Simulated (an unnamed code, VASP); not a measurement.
NbN: VASP beside the unnamed code

INCAR

```
SYSTEM = NbN
  PREC = Accurate
  ENCUT = 600
  EDIFF = 1E-6
  ISMEAR = -1
  SIGMA = 0.08
  LREAL = .FALSE.
  LASPH = .TRUE.
  NELM = 120
  ALGO = Normal
  ISIF = 2
  LWAVE = .FALSE.
  LCHARG = .TRUE.
  LELF = .TRUE.
  LVHAR = .TRUE.
  NBANDS = 16
  GGA_COMPAT = .FALSE.
```

KPOINTS

```
Automatic mesh
0
G
  13 13 13
  0 0 0
```

The input POSCAR:

```
NbN
1.0
    0.0000000000      2.1945000000      2.1725550000
    2.1945000000      0.0000000000      2.1725550000
    2.1945000000      2.1945000000      0.0000000000
Nb N
1 1
Direct
    0.5000000000      0.5000000000      0.5000000000
    0.0000000000      0.0000000000      0.0000000000
```

Input for the unnamed code:

```yaml
crystal:
  lattice:
    - [0.0, 2.1945, 2.172555]
    - [2.1945, 0.0, 2.172555]
    - [2.1945, 2.1945, 0.0]
  atoms:
    - { symbol: Nb, position: [0.5, 0.5, 0.5] }
    - { symbol: "N", position: [0.0, 0.0, 0.0] }
kpoints:
  mp_grid: { grid: [13, 13, 13] }
  band_path:
    path:
      - [0.0, 0.0, 0.0]
      - [0.0, 0.5, 0.5]
      - [0.25, 0.75, 0.5]
      - [0.0, 0.5, 0.0]
      - [0.0, 0.0, 0.0]
      - [0.5, 0.5, 0.0]
      - [0.3775380063, 0.6224619937, 0.0]
      - [-0.3775380063, 0.3775380063, 0.0]
      - [0.0, 0.0, 0.0]
    npoints: 5
scf:
  occupations: { method: fermi_dirac, width: 0.08 }
hamiltonian:
  xc: lda
  pseudopotentials: { kind: all_electron, lapw: { basis_error: 0.00025 } }
output:
  forces: true
  stress: true
  eigenvalues: true
```

Change from the starting cell: zz strain of -1 %.

Alike in both runs: task single point; functional LDA; k mesh 13 × 13 × 13; occupations fermi-dirac, width 0.08 eV; no spin polarisation.

```csv
,VASP,unnamed code
version,VASP 6.6.1,unnamed code
potentials or method,"VASP PAW LDA potentials, release 64 (Nb_sv, N), cutoff 600 eV","all-electron LAPW, scalar-relativistic"
```

```tsv
	VASP	unnamed code	unnamed code less VASP
pressure (GPa)	-4.3	-4.3	0.00
traceless stress, the component that is largest in VASP (GPa)	4.37	4.36	-0.007
```

LDA's correlation is that of Perdew and Zunger in VASP and of Perdew and Wang (1992) in the unnamed code. The unnamed code ran all-electron here, and VASP with PAW potentials.

How long it took:

- unnamed code: 27 s of wall time on 1 thread of an Intel Xeon 6975P-C (Granite Rapids), started by `dft run input.yaml --threads 1 --pin off --max-ram 3072MiB --backend cpu --events-out ev --progress --plain --runs-dir out`.

Each time is that of a single run on a shared host, so it is rough. A run may also have computed things that aren't shown. The unnamed code was a development build. These times show the scale of the cost.
